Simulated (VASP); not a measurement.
# GaB2 (R-3m) in VASP: notebook

Runs on GaB2. Level: PBE. Tasks: single point.

All numbers are computed with VASP 6.6.1; they aren't measurements. Logs are shortened: lines on timing, memory, paths and dates and some standing lists are left out, and cuts for length are marked.

## (1) The cell of the first run

Symmetry: R-3m, No. 166, trigonal system. Conventional cell: a = 3.109 Å, b = 3.109 Å, c = 11.961 Å, α = 90.00°, β = 90.00°, γ = 120.00°. Ga (site symmetry -3m) has 6 B at 2.05 Å within 2.7 Å. B (site symmetry 3m) has 4 B at 2.01 to 2.67 Å and 3 Ga at 2.05 Å within 2.7 Å.

The cell was generated, and may not be a known phase.

## (2) Single point, PBE

Contents of INCAR:

```
SYSTEM = GaB2
PREC = Accurate
ENCUT = 500
EDIFF = 1E-6
ISMEAR = 0
SIGMA = 0.1
LREAL = .FALSE.
LASPH = .TRUE.
NELM = 120
ALGO = Normal
ISIF = 2
LWAVE = .FALSE.
LCHARG = .FALSE.
GGA = PE
NBANDS = 16
GGA_COMPAT = .FALSE.
```

Contents of KPOINTS:

```
regular mesh
0
G
  6 6 6
  0 0 0
```

Contents of POSCAR:

```
GaB2
1.0
    1.5546979900      0.8976053100      3.9871245600
   -1.5546979900      0.8976053100      3.9871245600
    0.0000000000     -1.7952106100      3.9871245600
Ga B
1 2
Direct
    0.0000000000      0.0000000000      0.0000000000
    0.4160641100      0.4160641100      0.4160641100
    0.5839358900      0.5839358900      0.5839358900
```

Potentials or basis: VASP PAW PBE potentials, release 64 (Ga_d, B).

Run with:

```bash
> cat potpaw_PBE.64/Ga_d/POTCAR potpaw_PBE.64/B/POTCAR > POTCAR
> mpirun -np 1 vasp_std > vasp.out
```

OUTCAR:

```text
SYSTEM = GaB2
   PREC = Accurate
   ENCUT = 500
   EDIFF = 1E-6
   ISMEAR = 0
   LREAL = .FALSE.
   LASPH = .TRUE.
   NELM = 120
   ISIF = 2
   GGA = PE

 ion  position               nearest neighbor table
   1  0.000  0.000  0.000-   3 2.05   3 2.05   2 2.05   2 2.05   3 2.05   2 2.05
   2  0.416  0.416  0.416-   3 2.01   1 2.05   1 2.05   1 2.05
   3  0.584  0.584  0.584-   2 2.01   1 2.05   1 2.05   1 2.05

  LATTYP: Found a trigonal (rhomboedric) cell.
 ALAT       =     4.3726357486
 COS(alpha) =     0.7471660030

  Lattice vectors:

 A1 = (   1.5546979900,   0.8976053100,   3.9871245600)
 A2 = (  -1.5546979900,   0.8976053100,   3.9871245600)
 A3 = (   0.0000000000,  -1.7952106100,   3.9871245600)

Analysis of symmetry for initial positions (statically):
=====================================================================
 Subroutine PRICEL returns:
 Original cell was already a primitive cell.

 Routine SETGRP: Setting up the symmetry group for a
 trigonal (rhombohedral) supercell.

 Subroutine GETGRP returns: Found 12 space group operations
 (whereof 12 operations were pure point group operations)
 out of a pool of 12 trial point group operations.

The static configuration has the point symmetry D_3d.

Analysis of symmetry for dynamics (positions and initial velocities):
=====================================================================
 Subroutine PRICEL returns:
 Original cell was already a primitive cell.

 Routine SETGRP: Setting up the symmetry group for a
 trigonal (rhombohedral) supercell.

 Subroutine GETGRP returns: Found 12 space group operations
 (whereof 12 operations were pure point group operations)
 out of a pool of 12 trial point group operations.

The dynamic configuration has the point symmetry D_3d.

 Subroutine INISYM returns: Found 12 space group operations
 (whereof 12 operations are pure point group operations),
 and found     1 'primitive' translations

----------------------------------------------------------------------------------------

                                     Primitive cell

  volume of cell :      33.3843

  direct lattice vectors                    reciprocal lattice vectors
     1.554697990  0.897605310  3.987124560     0.321605870  0.185679235  0.083602438
    -1.554697990  0.897605310  3.987124560    -0.321605870  0.185679235  0.083602438
     0.000000000 -1.795210610  3.987124560     0.000000000 -0.371358470  0.083602438

  length of vectors
     4.372635749  4.372635749  4.372635749     0.380652705  0.380652705  0.380652704

  position of ions in fractional coordinates (direct lattice)
     0.000000000  0.000000000  0.000000000
     0.416064110  0.416064110  0.416064110
     0.583935890  0.583935890  0.583935890

  ion indices of the primitive-cell ions
   primitive index   ion index
                 1           1
                 2           2
                 3           3

----------------------------------------------------------------------------------------

 KPOINTS: regular mesh

Automatic generation of k-mesh.
 Grid dimensions read from file:
 generate k-points for:    6    6    6

 Generating k-lattice:

  Cartesian coordinates                     Fractional coordinates (reciprocal lattice)
     0.053600978  0.030946539  0.013933740     0.166666667 -0.000000000  0.000000000
    -0.053600978  0.030946539  0.013933740    -0.000000000  0.166666667  0.000000000
     0.000000000 -0.061893078  0.013933740     0.000000000  0.000000000  0.166666667

  Length of vectors
     0.063442117  0.063442117  0.063442117

  Shift w.r.t. Gamma in fractional coordinates (k-lattice)
     0.000000000  0.000000000  0.000000000

 Subroutine IBZKPT returns following result:
 ===========================================

 Found     32 irreducible k-points:

 Following reciprocal coordinates:
            Coordinates               Weight
  0.000000  0.000000  0.000000      1.000000
  0.166667  0.000000  0.000000      6.000000
  0.333333 -0.000000  0.000000      6.000000
  0.500000  0.000000  0.000000      3.000000
  0.166667  0.166667  0.000000      6.000000
  0.333333  0.166667  0.000000     12.000000
[... 16 lines left out ...]
  0.500000  0.500000  0.166667      6.000000
 -0.333333  0.500000  0.166667     12.000000
 [... further k-points ...]
   k-points           NKPTS =     32   k-points in BZ     NKDIM =     32   number of bands    NBANDS=     16
   number of dos      NEDOS =    301   number of ions     NIONS =      3
   total plane-waves  NPLWV =  32768
   dimension x,y,z NGX =    32 NGY =   32 NGZ =   32
   dimension x,y,z NGXF=    64 NGYF=   64 NGZF=   64
   ions per type =               1   2
   NGX,Y,Z   is equivalent  to a cutoff of  12.17, 12.17, 12.17 a.u.
   NGXF,Y,Z  is equivalent  to a cutoff of  24.33, 24.33, 24.33 a.u.
 SYSTEM =  GaB2
   PREC   = accura    normal or accurate (medium, high low for compatibility)
   ISTART =      0    job   : 0-new  1-cont  2-samecut
   ICHARG =      2    charge: 1-file 2-atom 10-const
   ISPIN  =      1    spin polarized calculation?
   LNONCOLLINEAR =      F non collinear calculations
   LSORBIT =      F    spin-orbit coupling
   LASPH  =      T    aspherical Exc in radial PAW
   ENCUT  =  500.0 eV  36.75 Ry    6.06 a.u.   7.97  7.97  7.97*2*pi/ulx,y,z
   NELM   =    120;   NELMIN=  2; NELMDL= -5     # of ELM steps
   EDIFF  = 0.1E-05   stopping-criterion for ELM
   LREAL  =      F    real-space projection
   EDIFFG = 0.1E-04   stopping-criterion for IOM
   NSW    =      0    number of steps for IOM
   IBRION =     -1    ionic relax: 0-MD 1-quasi-New 2-CG
   NFREE  =      0    steps in history (QN), initial steepest desc. (CG)
   ISIF   =      2    stress and relaxation
   ISYM   =      2    0-nonsym 1-usesym 2-fastsym
   POTIM  = 0.5000    time-step for ionic-motion
   TEBEG  =    0.0;   TEEND  =   0.0 temperature during run
   PSTRESS=    0.0 pullay stress
   NELECT =      19.0000    total number of electrons
   NUPDOWN=      -1.0000    fix difference up-down
   EMIN   =  10.00;   EMAX   =-10.00  energy-range for DOS
   EFERMI =   0.00;   METHOD = LEGACY
   ISMEAR =     0;   SIGMA  =   0.10  broadening in eV -4-tet -1-fermi 0-gaus
   EFERMI_NEDOS =   21; number of points for ismear=-14 and -15
   IALGO  =     38    algorithm
   IMIX   =      4    mixing-type and parameters
     AMIX     =   0.40;   BMIX     =  1.00
     AMIX_MAG =   1.60;   BMIX_MAG =  1.00
  volume/ion in A,a.u.               =      11.13        75.10
  Fermi-wavevector in a.u.,A,eV,Ry     =   1.356683  2.563760 25.042747  1.840590
  Thomas-Fermi vector in A             =   2.483666
   LORBIT       =      0    0 simple, 1 ext, 2 COOP (PROOUT), +10 PAW based schemes
   GGA     = PE    functional components
   LHFCALC =     F    Hartree Fock is set to
   AEXX    =    0.0000 exact exchange contribution
   IVDW    =     0    specifies the selected vdW correction
   LEPSILON=     F    determine dielectric tensor
   LRPA    =     F    only Hartree local field effects (RPA)
 non-spin polarized calculation
 Gauss-broadening in eV      SIGMA  =   0.10
  energy-cutoff  :      500.00
  volume of cell :       33.38
 maximum number of plane-waves:       866
   NGX = 15   NGY = 15   NGZ = 15

 number of electron      18.9999999 magnetization

 Free energy of the ion-electron system (eV)
  ---------------------------------------------------
  ext. energy  EPLUGINS =         0.00000000
  ---------------------------------------------------
  free energy    TOTEN  =       -11.66193858 eV

  energy without entropy =      -11.65541662  energy(sigma->0) =      -11.65867760

 E-fermi :   5.3273     XC(G=0): -11.2906

 val. band max:        5.3059185131   @ k =   0.3333  -0.0000   0.0000
 cond. band min:       5.3369354875   @ k =   0.3333   0.3333   0.1667
 fundamental gap:      0.0310169745
 Fermi energy:         5.3272525636

 k-point     1 :       0.0000    0.0000    0.0000
  band No.  band energies     occupation
      1      -9.6502      2.00000
      2      -9.6269      2.00000
      3      -9.6269      2.00000
      4      -9.3401      2.00000
      5      -9.3401      2.00000
      6      -7.8645      2.00000
[... 8 lines left out ...]
     15      15.6953      0.00000
     16      15.7944      0.00000

 k-point     2 :       0.1667    0.0000    0.0000
  band No.  band energies     occupation
      1      -9.6780      2.00000
      2      -9.5838      2.00000
      3      -9.5309      2.00000
      4      -9.3734      2.00000
      5      -9.3377      2.00000
      6      -7.3949      2.00000
[... 8 lines left out ...]
     15      16.1869      0.00000
     16      17.0670      0.00000

 k-point     3 :       0.3333   -0.0000    0.0000
  band No.  band energies     occupation
      1      -9.7771      2.00000
      2      -9.5259      2.00000
      3      -9.4597      2.00000
      4      -9.3429      2.00000
      5      -9.3008      2.00000
      6      -5.8448      2.00000
[... 8 lines left out ...]
     15      15.1368      0.00000
     16      18.8554      0.00000

 k-point     4 :       0.5000    0.0000    0.0000
  band No.  band energies     occupation
      1      -9.8265      2.00000
      2      -9.5147      2.00000
      3      -9.4907      2.00000
      4      -9.2823      2.00000
      5      -9.2624      2.00000
      6      -3.4921      2.00000
[... 8 lines left out ...]
     15      14.3714      0.00000
     16      19.2941      0.00000
[... 324 lines left out ...]
 k-point    22 :      -0.1667    0.3333    0.1667
  band No.  band energies     occupation
      1      -9.7644      2.00000
      2      -9.5596      2.00000
      3      -9.4592      2.00000
      4      -9.3319      2.00000
      5      -9.2765      2.00000
      6      -4.2854      2.00000
[... 8 lines left out ...]
     15      15.8426      0.00000
     16      18.4110      0.00000

 k-point    23 :       0.5000    0.5000    0.1667
  band No.  band energies     occupation
      1      -9.7945      2.00000
      2      -9.5211      2.00000
      3      -9.4736      2.00000
      4      -9.3329      2.00000
      5      -9.2981      2.00000
      6      -5.1657      2.00000
[... 8 lines left out ...]
     15      18.0791      0.00000
     16      18.3064      0.00000

 k-point    24 :      -0.3333    0.5000    0.1667
  band No.  band energies     occupation
      1      -9.7744      2.00000
      2      -9.5568      2.00000
      3      -9.4629      2.00000
      4      -9.3349      2.00000
      5      -9.2683      2.00000
      6      -3.5029      2.00000
[... 8 lines left out ...]
     15      16.7873      0.00000
     16      17.8105      0.00000

 [... further k-points ...]

------------------------ aborting loop because EDIFF is reached ----------------------------------------

  FORCE on cell =-STRESS in cart. coord.  units (eV):
  Direction    XX          YY          ZZ          XY          YZ          ZX
  --------------------------------------------------------------------------------------
  -------------------------------------------------------------------------------------
  Total        6.9683504      6.9683505     -3.5729678      0.0000000     -0.0000000      0.0000000
  in kB      334.4244818    334.4244845   -171.4735658      0.0000000     -0.0000001      0.0000000
  external PRESSURE =     165.7918001 kB  Pullay stress =       0.0000000 kB

 VOLUME and BASIS-vectors are now :
 -----------------------------------------------------------------------------
  energy-cutoff  :      500.00
  volume of cell :       33.38
      direct lattice vectors                 reciprocal lattice vectors
     1.554697990  0.897605310  3.987124560     0.321605870  0.185679235  0.083602438
    -1.554697990  0.897605310  3.987124560    -0.321605870  0.185679235  0.083602438
     0.000000000 -1.795210610  3.987124560     0.000000000 -0.371358470  0.083602438

 POSITION                                       TOTAL-FORCE (eV/Angst)
 -----------------------------------------------------------------------------------
      0.00000      0.00000      0.00000         0.000000     -0.000000     -0.000000
      0.00000      0.00000      4.97670        -0.000000      0.000000      2.825527
      0.00000      0.00000      6.98468        -0.000000     -0.000000     -2.825527
 -----------------------------------------------------------------------------------
    total drift:                                0.000000      0.000000      0.000000

  FREE ENERGIE OF THE ION-ELECTRON SYSTEM (eV)
  ---------------------------------------------------
  free  energy   TOTEN  =       -11.6619385764 eV

  energy  without entropy=      -11.6554166237  energy(sigma->0) =      -11.65867760
```

Run time: 27 s. Hardware: 1 thread of Intel Xeon 8481C, shared host; peak memory 0.18 GiB.

Results:

* Free energy: -11.6619 eV
* Pressure: 16.6 GPa
* Largest force: 2.826 eV/Å
* Band gap on the k mesh: zero (an odd number of electrons rules out a gap without spin polarisation)

Forces on the atoms (eV/Å):
```
Ga   0.000  0.000  0.000
B    0.000  0.000  2.826
B    0.000  0.000 -2.826
```

Stress tensor (GPa, compression positive):
```
 33.44   0.00   0.00
  0.00  33.44   0.00
  0.00   0.00 -17.15
```

Levels at points of the mesh, in eV from the Fermi level:
```tsv
k point	band 7	band 8	band 9	band 10	band 11	band 12	band 13	band 14
(0.00, 0.00, 0.00)	-4.48	-4.18	2.10	2.10	3.78	3.78	6.89	10.37
(0.50, 0.00, 0.00)	-8.14	-3.60	-0.81	-0.51	0.35	2.47	5.57	7.06
(0.50, 0.50, 0.00)	-7.98	-4.43	-3.43	-1.51	2.48	5.00	6.33	7.58
(0.50, 0.50, 0.50)	-9.04	2.18	2.32	2.32	3.40	3.40	6.31	8.43
```

Caveat: the k points lie up to 0.40 Å⁻¹ apart, too coarse for converged energies and pressures of a metal; an odd number of electrons without spin polarisation forces a metal; a magnetic or distorted state may lie lower.

## (3) Single point, PBE

This run uses another cell than the first one, of 11.03 Å³/atom.

Contents of INCAR:

```
  PREC = Accurate
  ENCUT = 500
  EDIFF = 1E-6
  ISMEAR = 0
  SIGMA = 0.1
  LREAL = False
  LASPH = True
  NELM = 120
  ALGO = Normal
  ISIF = 2
  LWAVE = False
  LCHARG = False
  GGA = PE
  NBANDS = 16
  GGA_COMPAT = False
```

Contents of KPOINTS:

```
regular mesh
0
Gamma
  6 6 6
```

Contents of POSCAR:

```
GaB2
1.0
    1.7744198424      1.0244617749      3.0334407137
   -1.7744198424      1.0244617749      3.0334407137
    0.0000000000     -2.0489235461      3.0334407150
Ga B
1 2
Direct
    0.0000000000      0.0000000000      0.0000000000
    0.4098919255      0.4098919255      0.4098919255
    0.5901080745      0.5901080745      0.5901080745
```

Potentials or basis: VASP PAW PBE potentials, release 64 (Ga_d, B).

Run with:

```bash
> cat potpaw_PBE.64/Ga_d/POTCAR potpaw_PBE.64/B/POTCAR > POTCAR
> mpirun -np 1 vasp_std > vasp.out
```

OUTCAR:

```text
PREC = Accurate
   ENCUT = 500
   EDIFF = 1E-6
   ISMEAR = 0
   LREAL = False
   LASPH = True
   NELM = 120
   ISIF = 2
   GGA = PE

 ion  position               nearest neighbor table
   1  0.000  0.000  0.000-   3 2.16   2 2.16   3 2.16   3 2.16   2 2.16   2 2.16
   2  0.410  0.410  0.410-   3 1.64   1 2.16   1 2.16   1 2.16
   3  0.590  0.590  0.590-   2 1.64   1 2.16   1 2.16   1 2.16

  LATTYP: Found a trigonal (rhomboedric) cell.
 ALAT       =     3.6605805918
 COS(alpha) =     0.5300595583

  Lattice vectors:

[... 646 lines left out ...]

  FORCE on cell =-STRESS in cart. coord.  units (eV):
  Direction    XX          YY          ZZ          XY          YZ          ZX
  --------------------------------------------------------------------------------------
  -------------------------------------------------------------------------------------
  Total        0.0985789      0.0985789      0.0392270      0.0000000     -0.0000000      0.0000000
  in kB        4.7737044      4.7737044      1.8995768      0.0000000     -0.0000000      0.0000000
  external PRESSURE =       3.8156619 kB  Pullay stress =       0.0000000 kB

 VOLUME and BASIS-vectors are now :
 -----------------------------------------------------------------------------
  energy-cutoff  :      500.00
  volume of cell :       33.09
      direct lattice vectors                 reciprocal lattice vectors
     1.774419842  1.024461775  3.033440714     0.281782241  0.162687053  0.109886220
    -1.774419842  1.024461775  3.033440714    -0.281782241  0.162687053  0.109886220
     0.000000000 -2.048923546  3.033440715     0.000000000 -0.325374106  0.109886220

 POSITION                                       TOTAL-FORCE (eV/Angst)
 -----------------------------------------------------------------------------------
      0.00000      0.00000      0.00000         0.000000      0.000000      0.000000
      0.00000      0.00000      3.73015         0.000000     -0.000000     -0.028265
      0.00000      0.00000      5.37017         0.000000      0.000000      0.028265
 -----------------------------------------------------------------------------------
    total drift:                               -0.000000     -0.000000     -0.000000

  FREE ENERGIE OF THE ION-ELECTRON SYSTEM (eV)
  ---------------------------------------------------
  free  energy   TOTEN  =       -13.4196189044 eV

  energy  without entropy=      -13.4128257805  energy(sigma->0) =      -13.41622234
```

OSZICAR:

```text
N       E                     dE             d eps       ncg     rms          rms(c)
DAV:   1     0.729200839591E+02    0.72920E+02   -0.92235E+03  1112   0.174E+03
DAV:   2    -0.932281051400E+01   -0.82243E+02   -0.78256E+02  1168   0.306E+02
DAV:   3    -0.143505088031E+02   -0.50277E+01   -0.50027E+01  1280   0.629E+01
DAV:   4    -0.144040220243E+02   -0.53513E-01   -0.53506E-01  1216   0.673E+00
DAV:   5    -0.144046424386E+02   -0.62041E-03   -0.62041E-03  1312   0.697E-01    0.457E+00
DAV:   6    -0.135157712929E+02    0.88887E+00   -0.15574E+00  1544   0.249E+01    0.208E+00
DAV:   7    -0.134197573512E+02    0.96014E-01   -0.38179E-01  1336   0.423E+00    0.779E-01
DAV:   8    -0.134195475960E+02    0.20976E-03   -0.32178E-02  1248   0.229E+00    0.321E-01
DAV:   9    -0.134195837422E+02   -0.36146E-04   -0.18139E-03  1272   0.787E-01    0.373E-02
DAV:  10    -0.134196055992E+02   -0.21857E-04   -0.25467E-04  1256   0.182E-01    0.191E-02
DAV:  11    -0.134196191232E+02   -0.13524E-04   -0.21466E-05  1216   0.372E-02    0.228E-03
DAV:  12    -0.134196189044E+02    0.21875E-06   -0.88039E-07   968   0.130E-02
   1 F= -.13419619E+02 E0= -.13416222E+02  d E =-.679312E-02
```

Run time: 11 s. Hardware: 1 thread of Intel Xeon 8481C, shared host; peak memory 0.16 GiB.

What came out:

| Quantity | Value |
| --- | --- |
| Free energy | -13.4196 eV |
| Pressure | 0.4 GPa |
| Largest force | 0.028 eV/Å |
| Band gap on the k mesh | zero (an odd number of electrons rules out a gap without spin polarisation) |

Forces in eV/Å, atoms in the order of the input:
```
Ga   0.000  0.000  0.000
B    0.000  0.000 -0.028
B    0.000  0.000  0.028
```

Stress tensor (GPa, compression positive):
```
0.48 0.00 0.00
0.00 0.48 0.00
0.00 0.00 0.19
```

Caveat: an odd number of electrons without spin polarisation forces a metal; a magnetic or distorted state may lie lower.

The gap in the log of VASP goes by the Fermi energy; the results here count the filled bands.